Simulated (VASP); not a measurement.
CaO, 2 atoms in the cell. It takes space group R3m (No. 160, trigonal). Conventional cell: a = 3.686 Å, b = 3.686 Å, c = 9.442 Å, α = 90.00°, β = 90.00°, γ = 120.00°. Within 3.0 Å of Ca (site symmetry 3m) lie 4 O at 2.28 to 2.32 Å. O (site symmetry 3m) has 4 Ca at 2.28 to 2.32 Å within 3.0 Å.  This cell differs from its parent crystal: strain along [111] +4.6%.

```yaml
Program: VASP 6.6.1
Task: single point
Functional: PBE
Potentials_or_basis: VASP PAW PBE potentials, release 64 (Ca_sv, O)
Cutoff: 520 eV
k_mesh: 8 × 8 × 8
Occupations: fermi-dirac, width 0.02 eV
Spin: no spin polarisation
Dipole_correction: no
Further_INCAR_settings: ALGO = Normal; EDIFF = 1e-06; NBANDS = 15
```

Potentials or basis: VASP PAW PBE potentials, release 64 (Ca_sv, O).

The run is started by

```bash
$ cat potpaw_PBE.64/Ca_sv/POTCAR potpaw_PBE.64/O/POTCAR > POTCAR
$ mpirun -np 1 vasp_std > vasp.out
```

Hardware: 1 thread of Intel(R) Xeon(R) Platinum 8488C (Sapphire Rapids), on a shared host.

Question: How long does it take, and how much memory?

Answer: It took 20 s on 1 thread of Intel(R) Xeon(R) Platinum 8488C (Sapphire Rapids) (shared host), peak memory 0.17 GiB. Counts: scf iterations 13, k points 65.
